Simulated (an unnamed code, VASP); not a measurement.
Given: the input of a run of VASP 6.6.1 on Fe.

POSCAR

```
Fe
1.0
   -1.4234976093      1.4234976093      1.4234976093
    1.4234976093     -1.4234976093      1.4234976093
    1.4234976093      1.4234976093     -1.4234976093
Fe
1
Direct
    0.0000000000      0.0000000000      0.0000000000
```

INCAR.step1

```
SYSTEM = Fe
PREC = Accurate ; ENCUT = 520
EDIFF = 1E-5 ; ISMEAR = -1
SIGMA = 0.05 ; LREAL = .False.
LASPH = .True. ; NELM = 150
ALGO = Normal ; ISIF = 2
LWAVE = .True. ; LCHARG = .False.
ISPIN = 2 ; MAGMOM = 3
LORBIT = 11 ; LMAXMIX = 4
GGA = PE ; NBANDS = 14
```

The input INCAR.step2:

```
SYSTEM = Fe
PREC = Accurate ; ENCUT = 520
EDIFF = 1E-6 ; ISMEAR = -1
SIGMA = 0.05 ; LREAL = .False.
LASPH = .True. ; NELM = 150
ALGO = Normal ; ISIF = 2
LWAVE = .False. ; LCHARG = .False.
ISPIN = 2 ; MAGMOM = 3
LORBIT = 11 ; LMAXMIX = 4
METAGGA = R2SCAN ; LHFCALC = .True.
AEXX = 0.5 ; LMIXTAU = .True.
PRECFOCK = Normal ; ISTART = 1
NBANDS = 14
```

KPOINTS

```
Automatic mesh
0
Gamma
  7 7 7
  0 0 0
```

Potentials or basis: VASP PAW PBE potentials, release 64 (Fe).

Run with:

```sh
$ cat potpaw_PBE.64/Fe/POTCAR > POTCAR
$ cp INCAR.step1 INCAR
$ mpirun -np 1 vasp_std > vasp.out
$ cp INCAR.step2 INCAR
$ mpirun -np 1 vasp_std > vasp.out
```

Task: Set up the same calculation for the unnamed code. Potentials there: unnamed-code PAW.

Result: As run (the cutoff follows the program's own potentials):

input.yaml

```yaml
crystal:
  lattice:
    - [-1.4234976093, 1.4234976093, 1.4234976093]
    - [1.4234976093, -1.4234976093, 1.4234976093]
    - [1.4234976093, 1.4234976093, -1.4234976093]
  atoms:
    - { symbol: Fe, position: [0.0, 0.0, 0.0], spin: 3.0 }
hamiltonian:
  xc: r2scan50
  pseudopotentials: { kind: paw }
magnetization:
  spin_polarized: true
kpoints:
  mp_grid: { grid: [7, 7, 7] }
scf:
  occupations: { method: fermi_dirac, width: 0.05 }
output:
  forces: true
  stress: true
  eigenvalues: true
```

Potentials or basis: unnamed-code PAW.

The run is started by

```console
$ dft run input.yaml --threads 2 --pin off --max-ram 5632MiB --backend cpu --events-out ev --progress --plain --runs-dir out
```

Both were run:

|  | VASP | unnamed code | unnamed code less VASP |
| --- | --- | --- | --- |
| gap on the k mesh at the Fermi level (eV) | none | none | - |
| pressure (GPa) | 17.6 | 16.8 | -0.82 |
| net moment per atom (μB) | 2.89 | 2.90 | +0.004 |
| size of the moment on the site where the two differ most (μB) | 2.98 | 3.28 | +0.294 |

VASP's potentials were made for PBE, not for r2SCAN50. Site moments also hang on the region over which each program counts them. A gap of «none» marks a metal or a gap that the smearing closes. With one functional, cell and mesh, what is left measures potentials, basis and numerics. VASP's potentials hold 8 valence electrons a cell and the unnamed code's 16, so a difference there can come from the potentials and not from the codes.

The k mesh is coarse, so the values compare programs but aren't converged. Noted on the unnamed code's run: the magnetic or orbital state may not be the lowest.

Run times:

- unnamed code: 63 s of wall time on 2 threads of an Arm Neoverse V2, started by `dft run input.yaml --threads 2 --pin off --max-ram 5632MiB --backend cpu --events-out ev --progress --plain --runs-dir out`.

Each time is that of a single run on a host shared with other jobs, which can slow it. A run may also have computed things that aren't shown. The unnamed code was a development build.
